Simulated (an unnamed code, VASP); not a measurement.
Si11N16 in VASP and in the unnamed code

```
CELL_PARAMETERS angstrom
7.66392 0.00000 0.00000
-3.83196 6.63715 0.00000
0.00000 0.00000 5.85255
ATOMIC_POSITIONS crystal
Si 0.22339 0.82492 0.37743
Si 0.40850 0.22520 0.12547
Si 0.82114 0.59875 0.12547
Si 0.17619 0.40263 0.37384
Si 0.59015 0.76847 0.37634
Si 0.77011 0.17407 0.12542
Si 0.22340 0.82489 0.87347
Si 0.81941 0.59633 0.62546
Si 0.17623 0.40269 0.87703
Si 0.59013 0.76842 0.87451
Si 0.76846 0.17342 0.62545
N 0.32847 0.66397 0.37395
N 0.66932 0.33448 0.12546
N 0.96103 0.67621 0.37389
N 0.29346 0.96499 0.12544
N 0.66390 0.70196 0.12545
N 0.34201 0.31560 0.35968
N 0.02730 0.33490 0.12542
N 0.70153 0.03176 0.37384
N 0.32848 0.66401 0.87687
N 0.67977 0.33831 0.62550
N 0.96101 0.67622 0.87704
N 0.30801 0.94353 0.62546
N 0.66883 0.70870 0.62542
N 0.34235 0.31603 0.89134
N 0.03660 0.31703 0.62545
N 0.70156 0.03172 0.87703
```

Alike in both runs: functional PBE; k mesh 1 × 1 × 1; occupations fermi-dirac, width 0.01 eV; no spin polarisation.

The unnamed code relaxed the structure, and its values are those at the end. VASP's run is a single point on that final structure, the one shown.

|  | VASP | unnamed code |
| --- | --- | --- |
| version | VASP 6.6.1 | unnamed code |
| potentials or method | VASP PAW PBE potentials, release 64 (Si, N), cutoff 520 eV | plane-wave PAW DFT |
| valence electrons in the cell | 124 | 124 |

The unnamed code gave:

| Property | Result |
| --- | --- |
| rms of the force components (eV/Å) | 0.003 |

**Question.** What did VASP give for the same quantities?

**Answer.** rms of the force components (eV/Å): 0.016.

Run times:

|  | VASP | unnamed code |
| --- | --- | --- |
| wall time | not given | 6.4 s |
| run on | 1 core | 2 threads |
| processor | Intel Xeon Platinum 8259CL (Skylake/Cascade Lake) | AMD EPYC 7R13 (Zen 3) |
| GPUs | none | 1 NVIDIA H100 GPU |
| launch command | `mpirun -np 1 vasp_gam > vasp.out` | not recorded |

Each run was timed once on a host shared with other jobs, which can slow it. The unnamed code's time covers its whole relaxation, of 8 steps. The unnamed code was a development build.
